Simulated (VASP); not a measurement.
A run of VASP 6.6.1 is set up as follows.

The input POSCAR:

```
SiGe
1.0
    3.7872463146      0.0000000000      0.0000000000
   -1.8936231573      3.2798515188      0.0000000000
    0.0000000000      0.0000000000      6.5698458996
Si Ge
2 2
Direct
    0.6666666667      0.3333333333      0.8727782858
    0.3333333333      0.6666666667      0.3727782858
    0.6666666667      0.3333333333      0.5022207142
    0.3333333333      0.6666666667      0.0022207142
```

File INCAR.step1:

```
ALGO = Normal
EDIFF = 1E-4
ENCUT = 520
GGA = PE
ISMEAR = 0
LASPH = T
LCHARG = F
LREAL = F
LWAVE = T
NBANDS = 26
NELM = 60
PREC = Accurate
SIGMA = 0.02
```

File INCAR.step2:

```
ALGO = Normal
EDIFF = 1E-6
ENCUT = 520
ISIF = 2
ISMEAR = 0
ISTART = 1
LASPH = T
LCHARG = F
LMIXTAU = T
LREAL = F
LWAVE = F
METAGGA = R2SCAN
NBANDS = 26
NELM = 60
PREC = Accurate
SIGMA = 0.02
```

KPOINTS

```
k-points
0
Gamma
  12 12 4
```

Potentials or basis: VASP PAW PBE potentials, release 64 (Si, Ge_d).

Launch:

```bash
$ cat potpaw_PBE.64/Si/POTCAR potpaw_PBE.64/Ge_d/POTCAR > POTCAR
$ cp INCAR.step1 INCAR
$ mpirun -np 1 vasp_std > vasp.out
$ cp INCAR.step2 INCAR
$ mpirun -np 1 vasp_std > vasp.out
```

Problem. Estimate the largest force.

Solution. 0.233 eV/Å.

Problem. What does it give for the pressure?

Solution. 4.1 GPa.

Problem. What does it give for the band gap on the k mesh?

Solution. 0.66 eV (least direct gap 1.32 eV).

Stress tensor (GPa, compression positive):
```
 7.37  0.00  0.00
 0.00  7.37  0.00
 0.00  0.00 -2.58
```

Caveat: the cell differs from its parent crystal (biaxial strain in the a-b plane: -3.0 %); the stress differs along the axes, from -3 to 7 GPa; semilocal functionals underestimate gaps, and a narrow one can read as zero; the PAW data sets were made with another functional, which shifts forces and pressure a little. A k mesh can miss the band edges.

The r2SCAN single point behind this (4 atoms in its input) took 3.9 min of wall time on one MPI rank of Intel Xeon Platinum 8488C (Sapphire Rapids). The host was shared, so the time is rough.
